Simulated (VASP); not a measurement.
# W4S7 in VASP: notebook

Runs on W4S7. Level: PBE+D3(BJ). Tasks: single point.

Program: VASP 6.6.1. These are calculated values, not measurements. Logs are shortened: lines on timing, memory, paths and dates and some standing lists are left out, and cuts for length are marked.

## (1) The cell of the first run

The cell holds a slab with vacuum, 11 atoms: a = 6.321 Å, b = 6.321 Å, c = 21.151 Å, α = 90.00°, β = 90.00°, γ = 120.00°.

## (2) Single point, PBE+D3(BJ) (atoms taken out)

Input file INCAR:

```
PREC     = Accurate       # precision mode
ENCUT    = 520            # plane-wave cutoff, eV
EDIFF    = 1E-7           # SCF threshold, eV
ISMEAR   = 0              # smearing method
SIGMA    = 0.05           # smearing width, eV
LREAL    = False          # projectors in reciprocal space
LASPH    = True           # aspherical terms in the spheres
NELM     = 60             # most SCF steps
ALGO     = Normal         # electronic algorithm
ISIF     = 2              # what is computed and relaxed
LWAVE    = False          # write WAVECAR
LCHARG   = False          # write CHGCAR
LDIPOL   = True         
IDIPOL   = 3            
DIPOL    = 0.5 0.5 0.493
GGA      = PE             # functional
IVDW     = 12             # dispersion correction
NBANDS   = 60             # bands
```

Input file KPOINTS:

```
Automatic mesh
0
Gamma
  12 12 1
```

Input file POSCAR:

```
W4S7
1.0
    6.3211846929     -0.0000000057      0.0000000000
   -3.1605923415      5.4743065289      0.0000000000
    0.0000000000      0.0000000000     21.1514841786
S W
7 4
Direct
    0.3333333333      0.1666666667      0.4244008428
    0.3271279596      0.6635639798      0.4262871991
    0.8364360202      0.1728720404      0.4262871991
    0.8364360202      0.6635639798      0.4262871991
    0.3349727162      0.6674863581      0.5741904159
    0.8325136419      0.1650272838      0.5741904159
    0.8325136419      0.6674863581      0.5741904159
    0.1712923274      0.3287076726      0.4999150877
    0.1712923274      0.8425846549      0.4999150877
    0.6574153451      0.3287076726      0.4999150877
    0.6666666667      0.8333333333      0.4999202119
```

Potentials or basis: VASP PAW PBE potentials, release 64 (S, W_sv).

On the command line:

```
> cat potpaw_PBE.64/S/POTCAR potpaw_PBE.64/W_sv/POTCAR > POTCAR
> mpirun -np 1 vasp_std > vasp.out
```

OUTCAR:

```text
PREC = Accurate
   ENCUT = 520
   EDIFF = 1E-7
   ISMEAR = 0
   LREAL = False
   LASPH = True
   NELM = 60
   ISIF = 2
   GGA = PE
   IVDW = 12
 IVDW          = 12

 ion  position               nearest neighbor table
   1  0.333  0.167  0.424-   9 2.39   8 2.39  10 2.39
   2  0.327  0.664  0.426-   8 2.41   9 2.41  11 2.42
   3  0.836  0.173  0.426-   8 2.41  10 2.41  11 2.42
   4  0.836  0.664  0.426-  10 2.41   9 2.41  11 2.42
   5  0.335  0.667  0.574-  11 2.40   8 2.43   9 2.43
   6  0.833  0.165  0.574-  11 2.40   8 2.43  10 2.43
   7  0.833  0.667  0.574-  11 2.40  10 2.43   9 2.43
   8  0.171  0.329  0.500-   1 2.39   2 2.41   3 2.41   5 2.43   6 2.43   9 3.07  10 3.07  11 3.16
                            11 3.16   9 3.25  10 3.25
   9  0.171  0.843  0.500-   1 2.39   4 2.41   2 2.41   7 2.43   5 2.43   8 3.07  10 3.07  11 3.16
                            11 3.16   8 3.25  10 3.25
  10  0.657  0.329  0.500-   1 2.39   4 2.41   3 2.41   7 2.43   6 2.43   9 3.07   8 3.07  11 3.16
                            11 3.16   9 3.25   8 3.25
  11  0.667  0.833  0.500-   7 2.40   6 2.40   5 2.40   4 2.42   3 2.42   2 2.42  10 3.16   9 3.16
                             8 3.16   8 3.16  10 3.16   9 3.16

  LATTYP: Found a hexagonal cell.
 ALAT       =     6.3211846929
 C/A-ratio  =     3.3461265896

  Lattice vectors:

 A1 = (   6.3211846929,  -0.0000000057,   0.0000000000)
 A2 = (  -3.1605923415,   5.4743065289,   0.0000000000)
 A3 = (   0.0000000000,   0.0000000000,  21.1514841786)

Analysis of symmetry for initial positions (statically):
=====================================================================
 Subroutine PRICEL returns:
 Original cell was already a primitive cell.

 Routine SETGRP: Setting up the symmetry group for a
 hexagonal supercell.

 Subroutine GETGRP returns: Found  6 space group operations
 (whereof  2 operations were pure point group operations)
 out of a pool of 24 trial point group operations.

The static configuration has the point symmetry C_1h.
 The point group associated with its full space group is C_3v.

Analysis of symmetry for dynamics (positions and initial velocities):
=====================================================================
 Subroutine PRICEL returns:
 Original cell was already a primitive cell.

 Routine SETGRP: Setting up the symmetry group for a
 hexagonal supercell.

 Subroutine GETGRP returns: Found  6 space group operations
 (whereof  2 operations were pure point group operations)
 out of a pool of 24 trial point group operations.

The dynamic configuration has the point symmetry C_1h.
 The point group associated with its full space group is C_3v.

 Subroutine INISYM returns: Found  6 space group operations
 (whereof  2 operations are pure point group operations),
 and found     1 'primitive' translations

----------------------------------------------------------------------------------------

                                     Primitive cell

  volume of cell :     731.9281

  direct lattice vectors                    reciprocal lattice vectors
     6.321184693 -0.000000006  0.000000000     0.158198194  0.091335770  0.000000000
    -3.160592342  5.474306529  0.000000000     0.000000000  0.182671539  0.000000000
     0.000000000  0.000000000 21.151484179     0.000000000  0.000000000  0.047278006

  length of vectors
     6.321184693  6.321184693 21.151484179     0.182671539  0.182671539  0.047278006

  position of ions in fractional coordinates (direct lattice)
     0.333333333  0.166666667  0.424400843
     0.327127960  0.663563980  0.426287199
     0.836436020  0.172872040  0.426287199
     0.836436020  0.663563980  0.426287199
     0.334972716  0.667486358  0.574190416
     0.832513642  0.165027284  0.574190416
     0.832513642  0.667486358  0.574190416
     0.171292327  0.328707673  0.499915088
     0.171292327  0.842584655  0.499915088
     0.657415345  0.328707673  0.499915088
     0.666666667  0.833333333  0.499920212

  ion indices of the primitive-cell ions
   primitive index   ion index
                 1           1
                 2           2
                 3           3
                 4           4
                 5           5
                 6           6
                 7           7
                 8           8
                 9           9
                10          10
                11          11

----------------------------------------------------------------------------------------

 KPOINTS: Automatic mesh

Automatic generation of k-mesh.
 Grid dimensions read from file:
 generate k-points for:   12   12    1

 Generating k-lattice:

  Cartesian coordinates                     Fractional coordinates (reciprocal lattice)
     0.013183183  0.007611314  0.000000000     0.083333333 -0.000000000  0.000000000
     0.000000000  0.015222628  0.000000000    -0.000000000  0.083333333  0.000000000
     0.000000000  0.000000000  0.047278006     0.000000000  0.000000000  1.000000000

  Length of vectors
     0.015222628  0.015222628  0.047278006

  Shift w.r.t. Gamma in fractional coordinates (k-lattice)
     0.000000000  0.000000000  0.000000000

 Subroutine IBZKPT returns following result:
 ===========================================

 Found     19 irreducible k-points:

 Following reciprocal coordinates:
            Coordinates               Weight
  0.000000  0.000000  0.000000      1.000000
  0.083333  0.000000  0.000000      6.000000
  0.166667  0.000000  0.000000      6.000000
  0.250000  0.000000  0.000000      6.000000
  0.333333  0.000000  0.000000      6.000000
  0.416667  0.000000  0.000000      6.000000
[... 11 lines left out ...]
  0.333333  0.250000  0.000000     12.000000
  0.333333  0.333333  0.000000      2.000000
   k-points           NKPTS =     19   k-points in BZ     NKDIM =     19   number of bands    NBANDS=     60
   number of dos      NEDOS =    301   number of ions     NIONS =     11
   total plane-waves  NPLWV = 368640
   dimension x,y,z NGX =    48 NGY =   48 NGZ =  160
   dimension x,y,z NGXF=    96 NGYF=   96 NGZF=  320
   ions per type =               7   4
   NGX,Y,Z   is equivalent  to a cutoff of  12.62, 12.62, 12.58 a.u.
   NGXF,Y,Z  is equivalent  to a cutoff of  25.25, 25.25, 25.15 a.u.
 SYSTEM =  unknown system
   PREC   = accura    normal or accurate (medium, high low for compatibility)
   ISTART =      0    job   : 0-new  1-cont  2-samecut
   ICHARG =      2    charge: 1-file 2-atom 10-const
   ISPIN  =      1    spin polarized calculation?
   LNONCOLLINEAR =      F non collinear calculations
   LSORBIT =      F    spin-orbit coupling
   LASPH  =      T    aspherical Exc in radial PAW
   ENCUT  =  520.0 eV  38.22 Ry    6.18 a.u.  11.75 11.75 39.33*2*pi/ulx,y,z
   NELM   =     60;   NELMIN=  2; NELMDL= -5     # of ELM steps
   EDIFF  = 0.1E-06   stopping-criterion for ELM
   LREAL  =      F    real-space projection
   EDIFFG = 0.1E-05   stopping-criterion for IOM
   NSW    =      0    number of steps for IOM
   IBRION =     -1    ionic relax: 0-MD 1-quasi-New 2-CG
   NFREE  =      0    steps in history (QN), initial steepest desc. (CG)
   ISIF   =      2    stress and relaxation
   ISYM   =      2    0-nonsym 1-usesym 2-fastsym
   POTIM  = 0.5000    time-step for ionic-motion
   TEBEG  =    0.0;   TEEND  =   0.0 temperature during run
   PSTRESS=    0.0 pullay stress
   NELECT =      98.0000    total number of electrons
   NUPDOWN=      -1.0000    fix difference up-down
   EMIN   =  10.00;   EMAX   =-10.00  energy-range for DOS
   EFERMI =   0.00;   METHOD = LEGACY
   ISMEAR =     0;   SIGMA  =   0.05  broadening in eV -4-tet -1-fermi 0-gaus
   EFERMI_NEDOS =   21; number of points for ismear=-14 and -15
   IALGO  =     38    algorithm
   IMIX   =      4    mixing-type and parameters
     AMIX     =   0.40;   BMIX     =  1.00
     AMIX_MAG =   1.60;   BMIX_MAG =  1.00
  volume/ion in A,a.u.               =      66.54       449.03
  Fermi-wavevector in a.u.,A,eV,Ry     =   0.837518  1.582679  9.543617  0.701436
  Thomas-Fermi vector in A             =   1.951421
   LORBIT       =      0    0 simple, 1 ext, 2 COOP (PROOUT), +10 PAW based schemes
   GGA     = PE    functional components
   LHFCALC =     F    Hartree Fock is set to
   AEXX    =    0.0000 exact exchange contribution
   IVDW    =    12    specifies the selected vdW correction
   LEPSILON=     F    determine dielectric tensor
   LRPA    =     F    only Hartree local field effects (RPA)
 non-spin polarized calculation
 Gauss-broadening in eV      SIGMA  =   0.05
  energy-cutoff  :      520.00
  volume of cell :      731.93
 maximum number of plane-waves:     19748
 NGX is ok and might be reduce to    48

 dipolmoment           0.000000      0.000000     -0.002364 electrons x Angstroem

 number of electron      97.9999992 magnetization

 dipolmoment           0.000000      0.000000      0.002979 electrons x Angstroem

 Free energy of the ion-electron system (eV)
  ---------------------------------------------------
  ext. energy  EPLUGINS =         0.00000000
  ---------------------------------------------------
  free energy    TOTEN  =       -87.68443511 eV

  energy without entropy =      -87.68443511  energy(sigma->0) =      -87.68443511

 E-fermi :  -1.7270     XC(G=0):  -3.5429

 val. band max:       -2.1191149171   @ k =   0.0000   0.0000   0.0000
 cond. band min:      -1.2650159701   @ k =   0.3333   0.3333   0.0000
 fundamental gap:      0.8540989470
 Fermi energy:        -1.7270288712

 k-point     1 :       0.0000    0.0000    0.0000
  band No.  band energies     occupation
      1     -76.3722      2.00000
      2     -76.2578      2.00000
      3     -76.2440      2.00000
      4     -76.2440      2.00000
      5     -40.7780      2.00000
      6     -40.7780      2.00000
[... 52 lines left out ...]
     59       1.0869      0.00000
     60       1.7426      0.00000

 k-point     2 :       0.0833    0.0000    0.0000
  band No.  band energies     occupation
      1     -76.3722      2.00000
      2     -76.2576      2.00000
      3     -76.2442      2.00000
      4     -76.2440      2.00000
      5     -40.7751      2.00000
      6     -40.7729      2.00000
[... 52 lines left out ...]
     59       1.1114      0.00000
     60       1.7347      0.00000

 k-point     3 :       0.1667    0.0000    0.0000
  band No.  band energies     occupation
      1     -76.3721      2.00000
      2     -76.2571      2.00000
      3     -76.2447      2.00000
      4     -76.2440      2.00000
      5     -40.7670      2.00000
      6     -40.7579      2.00000
[... 997 lines left out ...]
     59       1.1396      0.00000
     60       1.2296      0.00000

 k-point    19 :       0.3333    0.3333    0.0000
  band No.  band energies     occupation
      1     -76.3718      2.00000
      2     -76.2536      2.00000
      3     -76.2487      2.00000
      4     -76.2439      2.00000
      5     -40.6803      2.00000
      6     -40.6744      2.00000
[... 52 lines left out ...]
     59       1.1127      0.00000
     60       1.2107      0.00000

------------------------ aborting loop because EDIFF is reached ----------------------------------------

 vacuum level on the upper side and lower side of the slab       (xc-potential included)        -0.198        -0.215

 Edisp (eV)   -3.18054

 E8    (eV) :    -1.4454

  FORCE on cell =-STRESS in cart. coord.  units (eV):
  Direction    XX          YY          ZZ          XY          YZ          ZX
  --------------------------------------------------------------------------------------
  -------------------------------------------------------------------------------------
  Total      -7.64576    -7.64576    -0.05529    -0.00000     0.00000     0.00000
  in kB     -16.73643   -16.73643    -0.12104    -0.00000     0.00000     0.00000
  external pressure =      -11.20 kB  Pullay stress =        0.00 kB

 VOLUME and BASIS-vectors are now :
 -----------------------------------------------------------------------------
  energy-cutoff  :      520.00
  volume of cell :      731.93
      direct lattice vectors                 reciprocal lattice vectors
     6.321184693 -0.000000006  0.000000000     0.158198194  0.091335770  0.000000000
    -3.160592342  5.474306529  0.000000000     0.000000000  0.182671539  0.000000000
     0.000000000  0.000000000 21.151484179     0.000000000  0.000000000  0.047278006

 POSITION                                       TOTAL-FORCE (eV/Angst)
 -----------------------------------------------------------------------------------
      1.58030      0.91238      8.97671        -0.000000      0.000000     -0.003573
     -0.02942      3.63255      9.01661        -0.001866     -0.001077     -0.001616
      4.74089      0.94635      9.01661         0.000000      0.002154     -0.001616
      3.19001      3.63255      9.01661         0.001866     -0.001077     -0.001616
      0.00777      3.65402     12.14498         0.003987      0.002302      0.010827
      4.74089      0.90341     12.14498        -0.000000     -0.004604      0.010827
      3.15282      3.65402     12.14498        -0.003987      0.002302      0.010827
      0.04386      1.79945     10.57395         0.000736     -0.000425     -0.015025
     -1.58030      4.61257     10.57395         0.000000      0.000850     -0.015025
      3.11673      1.79945     10.57395        -0.000736     -0.000425     -0.015025
      1.58030      4.56192     10.57405        -0.000000      0.000000      0.021016
 -----------------------------------------------------------------------------------
    total drift:                                0.000001     -0.000000      0.000021

  FREE ENERGIE OF THE ION-ELECTRON SYSTEM (eV)
  ---------------------------------------------------
  free  energy   TOTEN  =       -90.8649741412 eV

  energy  without entropy=      -90.8649741412  energy(sigma->0) =      -90.86497414

 vacuum level on the upper side and lower side of the slab         3.195         3.177
```

It took 25 min on 1 thread of Oxide Virtual Turin-like, shared host; peak memory 1 GiB.

What came out:

```
Free energy                : -90.8650 eV
Largest force              : 0.021 eV/Å
Band gap on the k mesh     : 0.85 eV (least direct gap 1.04 eV)
Dispersion energy per atom : -0.289 eV
```

Forces in eV/Å, atoms in the order of the input:
```
S    0.000  0.000 -0.004
S   -0.002 -0.001 -0.002
S    0.000  0.002 -0.002
S    0.002 -0.001 -0.002
S    0.004  0.002  0.011
S    0.000 -0.005  0.011
S   -0.004  0.002  0.011
W    0.001  0.000 -0.015
W    0.000  0.001 -0.015
W   -0.001  0.000 -0.015
W    0.000  0.000  0.021
```

Caveat: the cell differs from its parent crystal (atoms taken out); spin-orbit coupling is left out, which moves the levels of the heavy elements.

## (3) Single point, PBE+D3(BJ), collinear spin (atoms taken out, then relaxed in part)

Input file INCAR:

```
  PREC = Accurate
  ENCUT = 520
  EDIFF = 1E-7
  ISMEAR = 0
  SIGMA = 0.05
  LREAL = F
  LASPH = T
  NELM = 150
  ALGO = Normal
  ISIF = 2
  LWAVE = F
  LCHARG = F
  ISPIN = 2
  MAGMOM = 0 0 0 0 0 0 0 0.5 0.5 0.5 0
  LORBIT = 11
  LMAXMIX = 4
  LDIPOL = T
  IDIPOL = 3
  DIPOL = 0.5 0.5 0.493
  GGA = PE
  IVDW = 12
  NBANDS = 64
  KPAR = 4
```

Input file KPOINTS:

```
regular mesh
0
Gamma
  6 6 1
```

POSCAR is that of step 2.

Potentials or basis: VASP PAW PBE potentials, release 64 (S, W_sv).

On the command line:

```
> cat potpaw_PBE.64/S/POTCAR potpaw_PBE.64/W_sv/POTCAR > POTCAR
> mpirun -np 4 vasp_std > vasp.out
```

It took 12 min on 4 MPI ranks of Oxide Virtual Turin-like, shared host; peak memory 1.4 GiB.

The run converged. Its results:

```yaml
Free_energy: -90.8650 eV
Largest_force: 0.021 eV/Å
Band_gap_on_the_k_mesh: 0.85 eV (least direct gap 1.04 eV)
Net_moment: 0.00 μB per cell
Valence_electrons_inside_the_program's_atomic_spheres: S 3.73, 3.71 (each value once); W 11.94, 12.02 (each value once)
Dispersion_energy_per_atom: -0.289 eV
```

Forces in eV/Å, atoms in the order of the input:
```
S    0.000  0.000 -0.004
S   -0.002 -0.001 -0.002
S    0.000  0.002 -0.002
S    0.002 -0.001 -0.002
S    0.004  0.002  0.011
S    0.000 -0.005  0.011
S   -0.004  0.002  0.011
W    0.001  0.000 -0.015
W    0.000  0.001 -0.015
W   -0.001  0.000 -0.015
W    0.000  0.000  0.021
```

Levels at points of the mesh, in eV from the valence-band top:
Spin up:
```tsv
k point	band 46	band 47	band 48	band 49	band 50	band 51	band 52	band 53
(0.00, 0.00, 0.00)	-0.95	-0.95	-0.44	0.00	1.39	1.39	2.82	2.82
(0.50, 0.00, 0.00)	-1.07	-0.88	-0.78	-0.41	0.92	1.46	2.19	2.35
```
Spin down:
```csv
k point,band 46,band 47,band 48,band 49,band 50,band 51,band 52,band 53
"(0.00, 0.00, 0.00)",-0.95,-0.95,-0.44,0.00,1.39,1.39,2.82,2.82
"(0.50, 0.00, 0.00)",-1.07,-0.88,-0.78,-0.41,0.92,1.46,2.19,2.35
```

Caveat: the cell differs from its parent crystal (atoms taken out, then relaxed in part); spin-orbit coupling is left out, which moves the levels of the heavy elements.
